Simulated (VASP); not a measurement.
# AcSe (Fm-3m) in VASP: single point with LDA

Aim: the single point of AcSe with LDA.

Program: VASP 6.6.1. These are calculated values, not measurements. Logs are shortened: lines on timing, memory, paths and dates and some standing lists are left out, and cuts for length are marked.

## Step 1: The cell of the first run

The structure is cubic, space group Fm-3m (No. 225). The conventional cell has a = 6.187 Å, b = 6.187 Å, c = 6.187 Å, α = 90.00°, β = 90.00°, γ = 90.00°. Within 4.1 Å of Ac (site symmetry m-3m) lie 6 Se at 3.09 Å. Within 4.1 Å of Se (site symmetry m-3m) lie 6 Ac at 3.09 Å.

## Step 2: Single point, LDA

File POSCAR:

```
AcSe
1.0
    0.0000000000      3.0937484406      3.0937484406
    3.0937484406      0.0000000000      3.0937484406
    3.0937484406      3.0937484406      0.0000000000
Ac Se
1 1
Direct
    0.5000000000      0.5000000000      0.5000000000
    0.0000000000      0.0000000000      0.0000000000
```

File INCAR.step1:

```
PREC     = Accurate       # precision mode
ENCUT    = 520            # plane-wave cutoff, eV
EDIFF    = 1E-6           # SCF threshold, eV
ISMEAR   = 0              # smearing method
SIGMA    = 0.05           # smearing width, eV
LREAL    = False          # projectors in reciprocal space
LASPH    = True           # aspherical terms in the spheres
NELM     = 60             # most SCF steps
ALGO     = Normal         # electronic algorithm
ISIF     = 2              # what is computed and relaxed
LWAVE    = False          # write WAVECAR
LCHARG   = True           # write CHGCAR
LMAXMIX  = 6              # l up to which the mixer works
GGA      = CA             # functional
NBANDS   = 16             # bands
```

File KPOINTS.step1:

```
regular mesh
0
Gamma
  8 8 8
```

File INCAR.step2:

```
PREC     = Accurate       # precision mode
ENCUT    = 520            # plane-wave cutoff, eV
EDIFF    = 1E-6           # SCF threshold, eV
ISMEAR   = -5             # smearing method
SIGMA    = 0.05           # smearing width, eV
LREAL    = False          # projectors in reciprocal space
LASPH    = True           # aspherical terms in the spheres
NELM     = 60             # most SCF steps
ALGO     = Normal         # electronic algorithm
ISIF     = 2              # what is computed and relaxed
LWAVE    = False          # write WAVECAR
LCHARG   = False          # write CHGCAR
LMAXMIX  = 6              # l up to which the mixer works
GGA      = CA             # functional
LORBIT   = 11             # projections on sites
NEDOS    = 2001           # points of the DOS
ICHARG   = 11             # starting density
```

File KPOINTS.step2:

```
regular mesh
0
Gamma
  12 12 12
```

Potentials or basis: VASP PAW LDA potentials, release 64 (Ac, Se).

On the command line:

```bash
> cat potpaw_LDA.64/Ac/POTCAR potpaw_LDA.64/Se/POTCAR > POTCAR
> cp INCAR.step1 INCAR
> cp KPOINTS.step1 KPOINTS
> mpirun -np 1 vasp_std > vasp.out
> cp INCAR.step2 INCAR
> cp KPOINTS.step2 KPOINTS
> mpirun -np 1 vasp_std > vasp.out
```

OUTCAR:

```text
PREC = Accurate
   ENCUT = 520
   EDIFF = 1E-6
   ISMEAR = -5
   LREAL = False
   LASPH = True
   NELM = 60
   ISIF = 2
   GGA = CA
   LORBIT = 11
   ICHARG = 11

 ion  position               nearest neighbor table
   1  0.500  0.500  0.500-   2 3.09   2 3.09   2 3.09   2 3.09   2 3.09   2 3.09
   2  0.000  0.000  0.000-   1 3.09   1 3.09   1 3.09   1 3.09   1 3.09   1 3.09

  LATTYP: Found a face centered cubic cell.
 ALAT       =     6.1874968812

  Lattice vectors:

 A1 = (   0.0000000000,   3.0937484406,   3.0937484406)
 A2 = (   3.0937484406,   0.0000000000,   3.0937484406)
 A3 = (   3.0937484406,   3.0937484406,   0.0000000000)

Analysis of symmetry for initial positions (statically):
=====================================================================
 Subroutine PRICEL returns:
 Original cell was already a primitive cell.

 Routine SETGRP: Setting up the symmetry group for a
 face centered cubic supercell.

 Subroutine GETGRP returns: Found 48 space group operations
 (whereof 48 operations were pure point group operations)
 out of a pool of 48 trial point group operations.

The static configuration has the point symmetry O_h .

Analysis of symmetry for dynamics (positions and initial velocities):
=====================================================================
 Subroutine PRICEL returns:
 Original cell was already a primitive cell.

 Routine SETGRP: Setting up the symmetry group for a
 face centered cubic supercell.

 Subroutine GETGRP returns: Found 48 space group operations
 (whereof 48 operations were pure point group operations)
 out of a pool of 48 trial point group operations.

The dynamic configuration has the point symmetry O_h .

 Subroutine INISYM returns: Found 48 space group operations
 (whereof 48 operations are pure point group operations),
 and found     1 'primitive' translations

----------------------------------------------------------------------------------------

                                     Primitive cell

  volume of cell :      59.2223

  direct lattice vectors                    reciprocal lattice vectors
     0.000000000  3.093748441  3.093748441    -0.161616243  0.161616243  0.161616243
     3.093748441  0.000000000  3.093748441     0.161616243 -0.161616243  0.161616243
     3.093748441  3.093748441  0.000000000     0.161616243  0.161616243 -0.161616243

  length of vectors
     4.375221003  4.375221003  4.375221003     0.279927544  0.279927544  0.279927544

  position of ions in fractional coordinates (direct lattice)
     0.500000000  0.500000000  0.500000000
[... 99 lines left out ...]
     AMIX     =   0.40;   BMIX     =  1.00
     AMIX_MAG =   1.60;   BMIX_MAG =  1.00
  volume/ion in A,a.u.               =      29.61       199.83
  Fermi-wavevector in a.u.,A,eV,Ry     =   1.079931  2.040774 15.867817  1.166252
  Thomas-Fermi vector in A             =   2.215909
   LORBIT       =     11    0 simple, 1 ext, 2 COOP (PROOUT), +10 PAW based schemes
   GGA     = CA    functional components
   LHFCALC =     F    Hartree Fock is set to
   AEXX    =    0.0000 exact exchange contribution
   IVDW    =     0    specifies the selected vdW correction
   LEPSILON=     F    determine dielectric tensor
   LRPA    =     F    only Hartree local field effects (RPA)
 non-spin polarized calculation
 Fermi weights with tetrahedron method with Bloechl corrections
  energy-cutoff  :      520.00
  volume of cell :       59.22
 maximum number of plane-waves:      1639
 NGX is ok and might be reduce to    36

 number of electron      17.0000000 magnetization

 Free energy of the ion-electron system (eV)
  ---------------------------------------------------
  ext. energy  EPLUGINS =         0.00000000
  ---------------------------------------------------
  free energy    TOTEN  =       -12.71316676 eV

  energy without entropy =      -12.71316676  energy(sigma->0) =      -12.71316676

 E-fermi :   7.2669     XC(G=0): -10.2295

 val. band max:        7.3041325790   @ k =  -0.0833   0.0833   0.0000
 cond. band min:       7.2764196683   @ k =  -0.3333   0.4167   0.1667
 fundamental gap:     -0.0277129107
 Fermi energy:         7.2669422572

 k-point     1 :       0.0000    0.0000    0.0000
  band No.  band energies     occupation
      1     -28.3996      2.00000
      2      -8.0903      2.00000
      3      -8.0903      2.00000
      4      -8.0903      2.00000
      5      -7.0761      2.00000
      6       4.0639      2.00000
      7       4.0639      2.00000
      8       4.0639      2.00000
      9       7.3066      0.27506
     10       7.4230      0.00000
     11       7.4230      0.00000
     12       7.4230      0.00000
[... 331 lines left out ...]
 k-point    24 :      -0.4167    0.1667    0.0000
  band No.  band energies     occupation
      1     -28.3606      2.00000
      2      -9.4446      2.00000
      3      -8.3171      2.00000
      4      -8.1732      2.00000
      5      -5.5047      2.00000
      6       1.7464      2.00000
      7       2.7806      2.00000
      8       3.0789      2.00000
      9       8.4590      0.00000
     10       9.0316      0.00000
     11       9.7259      0.00000
     12      10.7900      0.00000

 [... further k-points ...]

------------------------ aborting loop because EDIFF is reached ----------------------------------------

  FORCE on cell =-STRESS in cart. coord.  units (eV):
  Direction    XX          YY          ZZ          XY          YZ          ZX
  --------------------------------------------------------------------------------------
  -------------------------------------------------------------------------------------
  Total        0.0223080      0.0223080      0.0223080     -0.0000000     -0.0000000      0.0000000
  in kB        0.6035119      0.6035119      0.6035119     -0.0000000     -0.0000000      0.0000000
  external PRESSURE =       0.6035119 kB  Pullay stress =       0.0000000 kB

 VOLUME and BASIS-vectors are now :
 -----------------------------------------------------------------------------
  energy-cutoff  :      520.00
  volume of cell :       59.22
      direct lattice vectors                 reciprocal lattice vectors
     0.000000000  3.093748441  3.093748441    -0.161616243  0.161616243  0.161616243
     3.093748441  0.000000000  3.093748441     0.161616243 -0.161616243  0.161616243
     3.093748441  3.093748441  0.000000000     0.161616243  0.161616243 -0.161616243

 POSITION                                       TOTAL-FORCE (eV/Angst)
 -----------------------------------------------------------------------------------
      3.09375      3.09375      3.09375         0.000000      0.000000     -0.000000
      0.00000      0.00000      0.00000        -0.000000     -0.000000      0.000000
 -----------------------------------------------------------------------------------
    total drift:                                0.000000      0.000000      0.000000

  FREE ENERGIE OF THE ION-ELECTRON SYSTEM (eV)
  ---------------------------------------------------
  free  energy   TOTEN  =       -12.7131667574 eV

  energy  without entropy=      -12.7131667574  energy(sigma->0) =      -12.71316676

 total charge

# of ion       s       p       d       f       tot
--------------------------------------------------
    1        2.048   5.540   0.635   0.118   8.341
    2        1.442   2.464   0.037   0.000   3.943
--------------------------------------------------
tot          3.490   8.004   0.672   0.118  12.283
```

OUTCAR.step1:

```text
PREC = Accurate
   ENCUT = 520
   EDIFF = 1E-6
   ISMEAR = 0
   LREAL = False
[... 679 lines left out ...]
      3.09375      3.09375      3.09375         0.000000      0.000000      0.000000
      0.00000      0.00000      0.00000         0.000000      0.000000      0.000000
 -----------------------------------------------------------------------------------
    total drift:                                0.000000      0.000000      0.000000

  FREE ENERGIE OF THE ION-ELECTRON SYSTEM (eV)
  ---------------------------------------------------
  free  energy   TOTEN  =       -12.7094202644 eV

  energy  without entropy=      -12.7073498222  energy(sigma->0) =      -12.70838504
```

Wall time 68 s (1 thread of Intel Xeon Platinum 8259CL at 2.50GHz (Skylake/Cascade Lake), shared host); peak memory 0.22 GiB.

What came out:

| Item | Value |
| --- | --- |
| Valence electrons inside the program's atomic spheres | Ac 8.34; Se 3.94 |

Caveat: spin-orbit coupling is left out, which moves the levels of the heavy elements; an odd number of electrons without spin polarisation forces a metal; a magnetic or distorted state may lie lower.
